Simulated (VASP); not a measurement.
# Hf3Si4O16 (a cell with a defect) in VASP: single point with PBE

Aim: the single point of Hf3Si4O16 (a cell with a defect) with PBE.

Program: VASP 6.6.1. These are calculated values, not measurements. Logs are shortened: lines on timing, memory, paths and dates and some standing lists are left out, and cuts for length are marked.

## 1. The cell of the first run

The cell holds a defect, 23 atoms: a = 6.647 Å, b = 6.647 Å, c = 6.015 Å, α = 90.00°, β = 90.00°, γ = 90.00°.

## 2. Single point, PBE

INCAR

```
SYSTEM = Hf3Si4O16
ALGO = Normal ; EDIFF = 1E-6
ENCUT = 520 ; GGA = PE
GGA_COMPAT = .FALSE. ; ISIF = 2
ISMEAR = -1 ; LASPH = .TRUE.
LCHARG = .TRUE. ; LELF = .TRUE.
LREAL = .FALSE. ; LVHAR = .TRUE.
LWAVE = .FALSE. ; NBANDS = 88
NELECT = 146.0 ; NELM = 120
PREC = Accurate ; SIGMA = 0.01
```

KPOINTS

```
Automatic mesh
0
Gamma
  1 1 1
  0.25 0.25 0.25
```

POSCAR

```
Hf3Si4O16
1.0
    6.6465279200      0.0000000000      0.0000000000
    0.0000000000      6.6465279200      0.0000000000
    0.0000000000      0.0000000000      6.0147349600
Hf Si O
3 4 16
Direct
   -0.0000194086     -0.0032135576      0.0354755449
   -0.4029846910      0.5260373600      0.4963307643
    0.5009186812      0.0044650380      0.7474326018
    0.0594856450      0.4980090417      0.8237279004
    0.4993837444      0.0087991807      0.2558505088
    0.0029835126     -0.0009997701      0.5065280549
    0.4594270929      0.5007834226     -0.0396499599
    0.0107048373      0.8147178595      0.3329268893
    0.5399534980      0.2980067223      0.8329813422
    0.2573208178      0.4977836609      0.6569524719
    0.6879662668     -0.0053149555      0.0904137927
    0.3232993265      0.0002991035      0.0699359162
    0.8603773382      0.5028156114      0.6023613715
    0.0122528636      0.1810197767      0.3308263811
    0.5373164821      0.7002591512      0.8190319329
    0.2424006969      0.4984844779      0.0702055872
    0.7990406516     -0.0070787335      0.6593402746
   -0.0250688784      0.7136766831      0.9173646115
    0.4943289247      0.1925710710      0.4330644687
   -0.0221846657      0.2780543499      0.9077221251
    0.4903099843      0.8212161396      0.4297022258
    0.1881553820     -0.0042732086      0.6895770184
    0.6192225549      0.5086353417      0.1733030644
```

Potentials or basis: VASP PAW PBE potentials, release 64 (Hf_pv, Si, O).

Started as:

```console
$ cat potpaw_PBE.64/Hf_pv/POTCAR potpaw_PBE.64/Si/POTCAR potpaw_PBE.64/O/POTCAR > POTCAR
$ mpirun -np 1 vasp_std > vasp.out
```

OUTCAR:

```text
SYSTEM = Hf3Si4O16
   EDIFF = 1E-6
   ENCUT = 520
   GGA = PE
   ISIF = 2
   ISMEAR = -1
   LASPH = .TRUE.
   LREAL = .FALSE.
   NELECT = 146.0
   NELM = 120
   PREC = Accurate

 ion  position               nearest neighbor table
   1  1.000  0.997  0.035-  18 2.02  20 2.03  11 2.10  12 2.16  14 2.16   8 2.16  22 2.43  17 2.63
                             6 2.83   6 3.18   3 3.74   3 3.75
   2  0.597  0.526  0.496-  13 1.87  23 1.95  21 2.12  15 2.29  19 2.35  10 2.46   9 2.56   7 2.94
                             7 3.36   3 3.58   3 3.83
   3  0.501  0.004  0.747-   9 2.03  17 2.05  15 2.08  22 2.11  19 2.27  21 2.27  12 2.27  11 2.41
                             5 2.96   5 3.06   2 3.58   1 3.74   1 3.75   2 3.83
   4  0.059  0.498  0.824-  20 1.64  18 1.64  10 1.65  13 1.88  16 1.92   7 2.78
   5  0.499  0.009  0.256-  11 1.60  12 1.62  19 1.62  21 1.63   3 2.96   3 3.06
   6  0.003  0.999  0.507-  14 1.61   8 1.61  17 1.64  22 1.65   1 2.83   1 3.18
   7  0.459  0.501  0.960-  16 1.59   9 1.64  15 1.66  23 1.66  10 2.27   4 2.78   2 2.94   2 3.36

   8  0.011  0.815  0.333-   6 1.61   1 2.16
   9  0.540  0.298  0.833-   7 1.64   3 2.03   2 2.56
  10  0.257  0.498  0.657-   4 1.65   7 2.27   2 2.46
  11  0.688  0.995  0.090-   5 1.60   1 2.10   3 2.41
  12  0.323  0.000  0.070-   5 1.62   1 2.16   3 2.27
  13  0.860  0.503  0.602-   2 1.87   4 1.88
  14  0.012  0.181  0.331-   6 1.61   1 2.16
  15  0.537  0.700  0.819-   7 1.66   3 2.08   2 2.29
  16  0.242  0.498  0.070-   7 1.59   4 1.92
  17  0.799  0.993  0.659-   6 1.64   3 2.05   1 2.63
  18  0.975  0.714  0.917-   4 1.64   1 2.02
  19  0.494  0.193  0.433-   5 1.62   3 2.27   2 2.35
  20  0.978  0.278  0.908-   4 1.64   1 2.03
  21  0.490  0.821  0.430-   5 1.63   2 2.12   3 2.27
  22  0.188  0.996  0.690-   6 1.65   3 2.11   1 2.43
  23  0.619  0.509  0.173-   7 1.66   2 1.95

  LATTYP: Found a simple tetragonal cell.
 ALAT       =     6.6465279200
 C/A-ratio  =     0.9049439094

  Lattice vectors:

 A1 = (   6.6465279200,   0.0000000000,   0.0000000000)
 A2 = (   0.0000000000,   6.6465279200,   0.0000000000)
 A3 = (   0.0000000000,   0.0000000000,   6.0147349600)

Analysis of symmetry for initial positions (statically):
=====================================================================
 Subroutine PRICEL returns:
 Original cell was already a primitive cell.

 Routine SETGRP: Setting up the symmetry group for a
 simple tetragonal supercell.

 Subroutine GETGRP returns: Found  1 space group operations
 (whereof  1 operations were pure point group operations)
 out of a pool of 16 trial point group operations.

[... 141 lines left out ...]
   ISIF   =      2    stress and relaxation
   ISYM   =      2    0-nonsym 1-usesym 2-fastsym
   POTIM  = 0.5000    time-step for ionic-motion
   TEBEG  =    0.0;   TEEND  =   0.0 temperature during run
   PSTRESS=    0.0 pullay stress
   NELECT =     146.0000    total number of electrons
   NUPDOWN=      -1.0000    fix difference up-down
   EMIN   =  10.00;   EMAX   =-10.00  energy-range for DOS
   EFERMI =   0.00;   METHOD = LEGACY
   ISMEAR =    -1;   SIGMA  =   0.01  broadening in eV -4-tet -1-fermi 0-gaus
   EFERMI_NEDOS =   21; number of points for ismear=-14 and -15
   IALGO  =     38    algorithm
   IMIX   =      4    mixing-type and parameters
     AMIX     =   0.40;   BMIX     =  1.00
     AMIX_MAG =   1.60;   BMIX_MAG =  1.00
  volume/ion in A,a.u.               =      11.55        77.96
  Fermi-wavevector in a.u.,A,eV,Ry     =   1.340881  2.533899 24.462774  1.797963
  Thomas-Fermi vector in A             =   2.469159
   LORBIT       =      0    0 simple, 1 ext, 2 COOP (PROOUT), +10 PAW based schemes
   GGA     = PE    functional components
   LHFCALC =     F    Hartree Fock is set to
   AEXX    =    0.0000 exact exchange contribution
   IVDW    =     0    specifies the selected vdW correction
   LEPSILON=     F    determine dielectric tensor
   LRPA    =     F    only Hartree local field effects (RPA)
 non-spin polarized calculation
  energy-cutoff  :      520.00
  volume of cell :      265.71
 maximum number of plane-waves:      7149
 NGX is ok and might be reduce to    50
   NGX = 25   NGY = 25   NGZ = 23

 number of electron     145.9999988 magnetization

 Free energy of the ion-electron system (eV)
  ---------------------------------------------------
  ext. energy  EPLUGINS =         0.00000000
  ---------------------------------------------------
  free energy    TOTEN  =      -177.64655096 eV

  energy without entropy =     -177.64655096  energy(sigma->0) =     -177.64655096

 E-fermi :   3.3235     XC(G=0): -10.6378

 val. band max:        3.0638018001   @ k =  -0.2500   0.2500   0.2500
 cond. band min:       7.4215555892   @ k =  -0.2500  -0.2500   0.2500
 fundamental gap:      4.3577537891
 Fermi energy:         3.3234853862

 k-point     1 :       0.2500    0.2500    0.2500
  band No.  band energies     occupation
      1     -27.8863      2.00000
      2     -27.8237      2.00000
      3     -27.8039      2.00000
      4     -27.4267      2.00000
      5     -27.3934      2.00000
      6     -27.3908      2.00000
[... 341 lines left out ...]
     84       9.5950      0.00000
     85       9.6518      0.00000
 [bands above 85 left out]

------------------------ aborting loop because EDIFF is reached ----------------------------------------

  FORCE on cell =-STRESS in cart. coord.  units (eV):
  Direction    XX          YY          ZZ          XY          YZ          ZX
  --------------------------------------------------------------------------------------
  -------------------------------------------------------------------------------------
  Total       37.2567843     39.7289577     42.3877537     -0.8675338      0.2698475      0.3905320
  in kB      224.6517408    239.5585040    255.5905679     -5.2310738      1.6271324      2.3548381
  external PRESSURE =     239.9336042 kB  Pullay stress =       0.0000000 kB

 VOLUME and BASIS-vectors are now :
 -----------------------------------------------------------------------------
  energy-cutoff  :      520.00
  volume of cell :      265.71
      direct lattice vectors                 reciprocal lattice vectors
     6.646527920  0.000000000  0.000000000     0.150454495  0.000000000  0.000000000
     0.000000000  6.646527920  0.000000000     0.000000000  0.150454495  0.000000000
     0.000000000  0.000000000  6.014734960     0.000000000  0.000000000  0.166258365

 POSITION                                       TOTAL-FORCE (eV/Angst)
 -----------------------------------------------------------------------------------
      6.64640      6.62517      0.21338        -0.002501     -0.037597      0.072878
      3.96808      3.49632      2.98530        -1.728190     -1.471404      1.173063
      3.32937      0.02968      4.49561         0.139285      0.046803      0.125260
      0.39537      3.31003      4.95451         0.024471      0.012821     -0.191952
      3.31917      0.05848      1.53887         0.128254      0.022225     -0.037438
      0.01983      6.63988      3.04663         0.017266     -0.160212      0.019772
[... 15 lines left out ...]
      1.25058      6.61813      4.14762         0.316680      0.072673     -0.038368
      4.11568      3.38066      1.04237         0.002924      0.108735      0.362457
 -----------------------------------------------------------------------------------
    total drift:                               -0.001590     -0.000095     -0.001080

  FREE ENERGIE OF THE ION-ELECTRON SYSTEM (eV)
  ---------------------------------------------------
  free  energy   TOTEN  =      -177.6465509639 eV

  energy  without entropy=     -177.6465509639  energy(sigma->0) =     -177.64655096
```

Run time: 3.8 min. Hardware: 1 thread of Intel Xeon 8481C, shared host; peak memory 0.37 GiB.

Results:

```
Free energy   : -177.6466 eV
Largest force : 2.555 eV/Å
```

Forces in eV/Å, atoms in the order of the input:
```
Hf  -0.003 -0.038  0.073
Hf  -1.728 -1.471  1.173
Hf   0.139  0.047  0.125
Si   0.024  0.013 -0.192
Si   0.128  0.022 -0.037
Si   0.017 -0.160  0.020
Si   0.318  0.079  0.321
O   -0.010  0.073 -0.231
O    0.100  0.159 -0.393
O    0.143  0.088 -0.408
O    0.088  0.222 -0.461
O   -0.020  0.087 -0.115
O   -0.250  0.073 -0.109
O   -0.061  0.044 -0.135
O    0.086 -0.018 -0.186
O   -0.019  0.023 -0.052
O   -0.112  0.193  0.192
O    0.207  0.251 -0.149
O    0.291  0.248  0.059
O    0.130 -0.164  0.022
O    0.211  0.048  0.159
O    0.317  0.073 -0.038
O    0.003  0.109  0.362
```

Caveat: the cell carries a net charge on a neutralising background, which shifts energy and pressure; the cell is charged against a uniform background, so pressure and absolute levels hang on convention; spin-orbit coupling is left out, which moves the levels of the heavy elements.
